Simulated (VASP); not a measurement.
Crystal: Ni.

```xyz
3
Lattice="3.9541 0.0000 0.0000 -1.9770 3.4243 0.0000 0.0000 0.0000 2.4238" Properties=species:S:1:pos:R:3 pbc="T T T"
Ni    0.0000    0.0000    0.0000
Ni    0.0000    2.2829    1.2119
Ni    1.9770    1.1414    1.2119
```

This isn't the form of Ni at room conditions, which is fcc.

| Property | Result |
| --- | --- |
| Program | VASP 6.6.1 |
| Task | relaxation of cell and atoms |
| Functional | LDA |
| Potentials or basis | VASP PAW LDA potentials, release 64 (Ni) |
| Cutoff | 600 eV |
| k mesh | 9 × 9 × 13 |
| Occupations | fermi-dirac, width 0.1 eV |
| Spin | no spin polarisation |

At the start: pressure -14.4 GPa; volume 10.94 Å³/atom.

Task: Where does the relaxation end?

Result: Over 9 steps the energy falls by 39.1 meV/atom and the volume is 10.18 Å³/atom (-6.9 %); space group P6/mmm (No. 191, to 0.1 Å) before and after.

The path:
```csv
step,energy change (eV),largest force (eV/Å),pressure (GPa),volume (Å³)
1,0.0000,0.0000,-14.43,32.82
2,0.0218,0.0000,21.80,28.36
3,-0.1143,0.0000,0.17,30.55
4,-0.1144,0.0000,0.45,30.51
5,-0.1174,0.0000,0.18,30.53
6,-0.1174,0.0000,0.20,30.53
7,-0.1174,0.0000,0.24,30.53
8,-0.1174,0.0000,-0.17,30.59
9,-0.1174,0.0000,0.03,30.55
```

Final structure:
```yaml
crystal:
  lattice:
    - [3.88641, 0.00000, 0.00000]
    - [-1.94320, 3.36573, 0.00000]
    - [0.00000, 0.00000, 2.33540]
  atoms:
    - { symbol: Ni, position: [0.00000, 0.00000, 0.00000] }
    - { symbol: Ni, position: [0.33333, 0.66667, 0.50000] }
    - { symbol: Ni, position: [0.66667, 0.33333, 0.50000] }
```

Caveat: the run has no spin polarisation.

Run time: the LDA cell relaxation behind this (3 atoms in its input) took 6.9 min of wall time on one MPI rank of Intel Xeon 8259CL. Command: `mpirun -np 1 vasp_std > vasp.out`. The host was shared with other jobs, which can slow a run.
